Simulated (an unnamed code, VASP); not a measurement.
Two plane-wave programs on InSbH2

INCAR

```
  PREC = Accurate
  ENCUT = 400
  EDIFF = 1E-6
  ISMEAR = 0
  SIGMA = 0.05
  LREAL = False
  LASPH = True
  NELM = 120
  ALGO = Normal
  ISIF = 2
  LWAVE = False
  LCHARG = False
  LDIPOL = True
  IDIPOL = 3
  DIPOL = 0.5 0.5 0.290
  GGA = PE
  IVDW = 12
  NBANDS = 18
  GGA_COMPAT = False
  NELMDL = -8
```

KPOINTS

```
regular mesh
0
Gamma
  6 6 1
```

POSCAR

```
InSbH2
1.0
    4.6453219063      0.0000000000      0.0000000000
   -2.3226609532      4.0229667796      0.0000000000
    0.0000000000      0.0000000000     18.7745581424
In Sb H
1 1 2
Direct
    0.3333333333      0.6666666667      0.2543100139
    0.6666666667      0.3333333333      0.2130542817
    0.2298055268      0.6149032630      0.3464559908
   -0.2298055268      0.3850967370      0.3464559908
```

Input for the unnamed code:

```yaml
crystal:
  lattice:
    - [4.6453219063, 0.0, 0.0]
    - [-2.3226609532, 4.0229667796, 0.0]
    - [0.0, 0.0, 18.7745581424]
  atoms:
    - { symbol: In, position: [0.3333333333, 0.6666666667, 0.2543100139] }
    - { symbol: Sb, position: [0.6666666667, 0.3333333333, 0.2130542817] }
    - { symbol: H, position: [0.2298055268, 0.614903263, 0.3464559908] }
    - { symbol: H, position: [-0.2298055268, 0.385096737, 0.3464559908] }
basis:
  ecutwfc: 420
kpoints:
  mp_grid: { grid: [6, 6, 1] }
hamiltonian:
  xc: pbe
  pseudopotentials: { kind: paw, paw: { folder: soft_1 } }
  dispersion: d3bj
scf:
  occupations: { method: gaussian, width: 0.05 }
output:
  forces: true
  eigenvalues: true
efield:
  axis: 3
  dipole_correction: true
  ramp_width: 0.04
```

Alike in both runs: task single point; functional PBE; dispersion D3(BJ); k mesh 6 × 6 × 1; occupations gaussian, width 0.05 eV; no spin polarisation.

|  | VASP | unnamed code |
| --- | --- | --- |
| version | VASP 6.6.1 | unnamed code |
| potentials or method | VASP PAW PBE potentials, release 64 (In_d, Sb, H), cutoff 400 eV | scalar-relativistic, plane waves, PAW |
| valence electrons in the cell | 20 | 30 |

VASP gave:

| Property | Result |
| --- | --- |
| gap on the k mesh at the Fermi level (eV) | 0.18 |
| least direct gap on the mesh (eV) | 0.45 |
| rms of the force components (eV/Å) | 0.759 |

Which values does the unnamed code return?

gap on the k mesh at the Fermi level (eV): 0.19; least direct gap on the mesh (eV): 0.45; rms of the force components (eV/Å): 0.762.

Atom by atom the forces differ by 0.003 eV/Å (rms over components). VASP's potentials hold 20 valence electrons a cell and the unnamed code's 30, so a difference there can come from the potentials and not from the codes. The unnamed code's warnings: structure snapped to symmetry.

Spin-orbit coupling is off throughout.

How long it took:

|  | unnamed code | VASP |
| --- | --- | --- |
| wall time | 5.9 s | not given |
| run on | 1 thread | 1 core |
| processor | Intel Xeon Platinum 8488C (Sapphire Rapids) | Intel Xeon 8259CL |
| launch command | `dft run input.yaml --threads 1 --pin off --max-ram 3072MiB --backend cpu --events-out ev --progress --plain --runs-dir out` | `mpirun -np 1 vasp_std > vasp.out` |

Each time is that of a single run on a host shared with other jobs, which can slow it. A time includes anything else that the run computed. The unnamed code was a development build. These times show the scale of the cost.
